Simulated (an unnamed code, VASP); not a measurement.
# Two plane-wave programs on BaTe

```
Ba Te
1.0
     3.92147    0.00000    0.00000
     0.00000    3.92147    0.00000
     0.00000    0.00000    4.60346
Ba Te
1 1
Direct
  0.00000 0.00000 0.00000
  0.50000 0.50000 0.50000
```

Change from the starting cell: strain -0.080 along x and y, +0.080 along z, atoms carried along.

Alike in both runs: task single point; functional PBEsol; k mesh 6 × 6 × 6; occupations gaussian, width 0.05 eV; no spin polarisation.

|  | VASP | unnamed code |
| --- | --- | --- |
| version | VASP 6.6.1 | unnamed code |
| potentials or method | VASP PAW PBE potentials, release 64 (Ba_sv, Te) | scalar-relativistic, plane waves, PAW |
| plane-wave cutoff (eV) | 520 | 420 |
| valence electrons in the cell | 16 | 26 |

```csv
,VASP,unnamed code,unnamed code less VASP
gap on the k mesh at the Fermi level (eV),none,none,-
pressure (GPa),1.1,0.5,-0.67
"traceless stress, the component that is largest in VASP (GPa)",-7.80,-7.81,-0.005
```

VASP's potentials were made for PBE, not for PBEsol. A gap of «none» marks a metal or a gap that the smearing closes. VASP's potentials hold 16 valence electrons a cell and the unnamed code's 26, so a difference there can come from the potentials and not from the codes.

Neither program's run includes spin-orbit coupling.
